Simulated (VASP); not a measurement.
**In15P15Se (a cell with a defect): single point with LDA**

System: In15P15Se (a cell with a defect).

```
In P Se
1.0
    -5.90826    5.90826   -5.90826
     5.90826    5.90826    5.90826
     5.90826   -5.90826   -5.90826
In P Se
15 15 1
Direct
  0.01518 0.01396 0.01136
  0.00099 0.25238 0.75481
  0.99814 0.50544 0.49990
  0.00489 0.75536 0.25084
  0.25398 0.00438 0.74885
  0.25190 0.48636 0.24946
  0.24890 0.74938 0.00024
  0.49983 0.99962 0.49983
  0.48711 0.25106 0.24826
  0.50371 0.50232 0.98823
  0.50184 0.73622 0.74984
  0.74608 0.99735 0.24472
  0.74871 0.24900 0.99935
  0.73849 0.50252 0.75123
  0.74983 0.75025 0.49988
  0.00165 0.00060 0.74969
  0.00322 0.50037 0.24925
  0.99873 0.75125 0.99726
  0.25373 0.00551 0.49991
  0.25037 0.24766 0.27816
  0.25474 0.50115 0.00220
  0.25376 0.75097 0.75050
  0.50021 0.00250 0.24955
  0.50152 0.25379 0.00241
  0.47175 0.46883 0.72128
  0.49841 0.74677 0.49981
  0.75204 0.99848 0.99715
  0.75047 0.25281 0.75001
  0.74701 0.49876 0.49979
  0.75171 0.75072 0.24993
  0.01871 0.25131 0.49985
```

```json
{
  "Program": "VASP 6.6.1",
  "Task": "single point",
  "Functional": "LDA",
  "Potentials or basis": "VASP PAW LDA potentials, release 64 (In_d, P, Se)",
  "Cutoff": "400 eV",
  "k mesh": "1 × 1 × 1, shifted",
  "Occupations": "fermi-dirac, width 0.01 eV",
  "Spin": "collinear spin",
  "Fixed moment": "1 μB",
  "Dipole correction": "no",
  "Charge": "-1",
  "Further INCAR settings": "LREAL = Auto; ALGO = Normal; EDIFF = 1e-06; NBANDS = 163; NELECT = 277.0"
}
```

```
Largest force                                         : 0.238 eV/Å
Net moment                                            : 1.00 μB per cell
Site moments                                          : In +0.00, -0.00, +0.01 (each value once); P +0.00, +0.03, +0.01, +0.21, +0.04 (each value once); Se +0.01 μB
Valence electrons inside the program's atomic spheres : In 11.49, 11.47, 11.48, 11.50 (each value once); P 2.51, 2.50, 2.47, 2.48 (each value once); Se 3.83
```

Forces in eV/Å, atoms in the order of the input:
```
In  -0.007 -0.040  0.012
In   0.001  0.001 -0.020
In  -0.003  0.006  0.000
In   0.027  0.029 -0.042
In  -0.039  0.026  0.024
In   0.044  0.011  0.010
In  -0.007  0.015  0.002
In   0.038 -0.040  0.041
In   0.000  0.005 -0.041
In   0.013 -0.041 -0.010
In   0.013  0.015  0.039
In  -0.012 -0.004  0.005
In   0.006  0.008 -0.009
In  -0.038  0.011 -0.002
In  -0.006 -0.010 -0.002
P    0.016  0.010  0.002
P   -0.028 -0.044 -0.005
P    0.010  0.000 -0.018
P   -0.098 -0.093 -0.090
P   -0.130  0.145  0.134
P   -0.014 -0.005  0.020
P   -0.006 -0.044 -0.026
P   -0.008 -0.011 -0.001
P   -0.018  0.001  0.016
P    0.135  0.151 -0.125
P   -0.045  0.001 -0.043
P    0.018  0.001 -0.015
P    0.000 -0.013 -0.008
P    0.010  0.008  0.009
P    0.001  0.007  0.010
Se   0.128 -0.107  0.133
```

It took 15 min on 1 thread of AMD EPYC 7R43 64-Core Processor (Zen 3) (shared host), peak memory 0.59 GiB.

Caveat: the k points lie up to 0.75 Å⁻¹ apart; the cell carries a net charge on a neutralising background, which shifts energy and pressure; the total moment is fixed, so each spin has its own Fermi level and the state may be an excited one.
